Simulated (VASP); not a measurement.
MoS2, 6 atoms in the cell. The structure is hexagonal, space group P6_3/mmc (No. 194). Conventional cell: a = 3.169 Å, b = 3.169 Å, c = 12.324 Å, α = 90.00°, β = 90.00°, γ = 120.00°. Within 3.2 Å of Mo (site symmetry -6m2) lie 6 S at 2.41 Å and 6 Mo at 3.17 Å. S (site symmetry 3m) has 3 Mo at 2.41 Å and 7 S at 3.13 to 3.17 Å within 3.2 Å. 

```yaml
Program: VASP 6.6.1
Task: electric field gradients
Functional: PBEsol
Potentials_or_basis: VASP PAW PBE potentials, release 64 (Mo_sv, S)
Cutoff: 400 eV
k_mesh: 14 × 14 × 3
Occupations: fermi-dirac, width 0.02 eV
Spin: collinear spin
Starting_moments: "[2.0, 2.0, 0.0, 0.0, 0.0, 0.0] μB"
Dipole_correction: no
Further_INCAR_settings: ALGO = Normal; EDIFF = 1e-08; NBANDS = 39
```

Potentials or basis: VASP PAW PBE potentials, release 64 (Mo_sv, S).

Run with:

```console
$ cat potpaw_PBE.64/Mo_sv/POTCAR potpaw_PBE.64/S/POTCAR > POTCAR
$ mpirun -np 1 vasp_std > vasp.out
```

Hardware: 1 thread of Intel Xeon 8259CL (shared host).

Problem. Estimate the wall time of this run.

Solution. Wall time 10 min on 1 thread of Intel Xeon 8259CL, on a shared host, peak memory 0.35 GiB. Counts: scf iterations 18, k points 48.
